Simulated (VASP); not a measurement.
AgBr: single point with PBEsol-based global hybrid with 25 % exact exchange

Crystal: AgBr.

```xyz
2
Lattice="0.0000 2.8702 2.8702 2.8702 0.0000 2.8702 2.8702 2.8702 0.0000" Properties=species:S:1:pos:R:3 pbc="T T T"
Ag    0.0000    0.0000    0.0000
Br    2.8702    2.8702    2.8702
```

```json
{
 "Program": "VASP 6.6.1",
 "Task": "single point",
 "Functional": "PBEsol-based global hybrid with 25 % exact exchange",
 "Potentials or basis": "VASP PAW PBE potentials, release 64 (Ag, Br)",
 "Cutoff": "400 eV",
 "k mesh": "4 × 4 × 4",
 "Occupations": "fermi-dirac, width 0.05 eV",
 "Spin": "no spin polarisation"
}
```

* Pressure: -1.1 GPa
* Band gap on the k mesh: 2.58 eV (least direct gap 4.43 eV)

Levels at points of the mesh, in eV from the valence-band top:
| k point | band 7 | band 8 | band 9 | band 10 | band 11 | band 12 |
| --- | --- | --- | --- | --- | --- | --- |
| (0.00, 0.00, 0.00) | -1.86 | -1.86 | -1.86 | 2.58 | 12.00 | 12.00 |
| (0.50, 0.00, 0.00) | -2.58 | 0.00 | 0.00 | 5.53 | 8.83 | 8.83 |
| (0.50, 0.50, 0.00) | -2.87 | -2.86 | -2.86 | 3.64 | 8.88 | 11.26 |

Run time: 2.2 min on 1 thread of Intel(R) Xeon(R) 6975P-C (Granite Rapids), on a shared host, peak memory 0.17 GiB.

Caveat: the k points lie up to 0.47 Å⁻¹ apart; the PAW data sets were made with another functional, which shifts forces and pressure a little. A k mesh can miss the band edges.
